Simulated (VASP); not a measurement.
Yb, 3 atoms in the cell. The cell holds a slab with vacuum, 3 atoms: a = 3.693 Å, b = 3.693 Å, c = 18.908 Å, α = 90.00°, β = 90.00°, γ = 120.00°. 

- Program: VASP 6.6.1
- Task: single point
- Functional: PBE
- Potentials or basis: VASP PAW PBE potentials, release 64 (Yb)
- Cutoff: 560 eV
- k mesh: 11 × 11 × 1
- Occupations: fermi-dirac, width 0.08 eV
- Spin: no spin polarisation
- Dipole correction: yes
- Second try: not_converged
- Further INCAR settings: ALGO = Normal; EDIFF = 1e-06; NBANDS = 43; AMIX = 0.1; BMIX = 0.0001; NELMDL = -8

Potentials or basis: VASP PAW PBE potentials, release 64 (Yb).

Launch:

```console
$ cat potpaw_PBE.64/Yb/POTCAR > POTCAR
$ mpirun -np 4 vasp_std > vasp.out
```

Hardware: 4 MPI ranks on Intel(R) Xeon(R) Platinum 8259CL CPU @ 2.50GHz (Skylake/Cascade Lake), with other jobs on the host.

**Question.** How long does it take, and how much memory?

**Answer.** Run time: 13 min on 4 MPI ranks on Intel(R) Xeon(R) Platinum 8259CL CPU @ 2.50GHz (Skylake/Cascade Lake) (shared host), peak memory 0.44 GiB a rank. Counts: scf iterations 117, k points 16.
